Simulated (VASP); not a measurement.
Crystal: H2Se.

```
H Se
1.0
     0.00000    2.99951    2.99951
     2.99951    0.00000    2.99951
     2.99951    2.99951    0.00000
H Se
2 1
Direct
  0.25000 0.25000 0.25000
  0.75000 0.75000 0.75000
  0.00000 0.00000 0.00000
```

| Quantity | Value |
| --- | --- |
| Program | VASP 6.6.1 |
| Task | relaxation of cell and atoms |
| Functional | PBE |
| Potentials or basis | VASP PAW PBE potentials, release 64 (H, Se) |
| Cutoff | 500 eV |
| k mesh | 10 × 10 × 10 |
| Occupations | fermi-dirac, width 0.1 eV |
| Spin | no spin polarisation |

At the start: pressure -12.9 GPa; volume 17.99 Å³/atom.

Problem. Where does the relaxation end?

Solution. Over 8 steps the energy falls by 555.8 meV/atom and the volume is 9.78 Å³/atom (-45.7 %); space group Fm-3m (No. 225, to 0.1 Å) before and after.

Step by step:
```
step  energy change (eV)  largest force (eV/Å)  pressure (GPa)  volume (Å³)
   1              0.0000                0.0000          -12.93        53.97
   2             -0.8706                0.0000          -13.03        43.41
   3             -0.4675                0.0000           56.27        20.13
   4             -1.5174                0.0000           -8.46        34.32
   5             -1.6458                0.0000            4.56        27.76
   6             -1.6666                0.0000           -0.76        29.66
   7             -1.6673                0.0000            0.20        29.26
   8             -1.6674                0.0000            0.03        29.33
```

Final structure:
```
H Se
1.0
     0.00000    2.44781    2.44781
     2.44781    0.00000    2.44781
     2.44781    2.44781    0.00000
H Se
2 1
Direct
  0.25000 0.25000 0.25000
  0.75000 0.75000 0.75000
  0.00000 0.00000 0.00000
```

Caveat: the volume moved by over 15 % at a fixed basis, so the end points are rough.

The PBE cell relaxation behind this (3 atoms in its input) took 2.3 min (wall time) on one MPI rank of Intel Xeon 8481C. Command: `mpirun -np 1 vasp_std > vasp.out`. The host was shared with other jobs, which can slow a run.
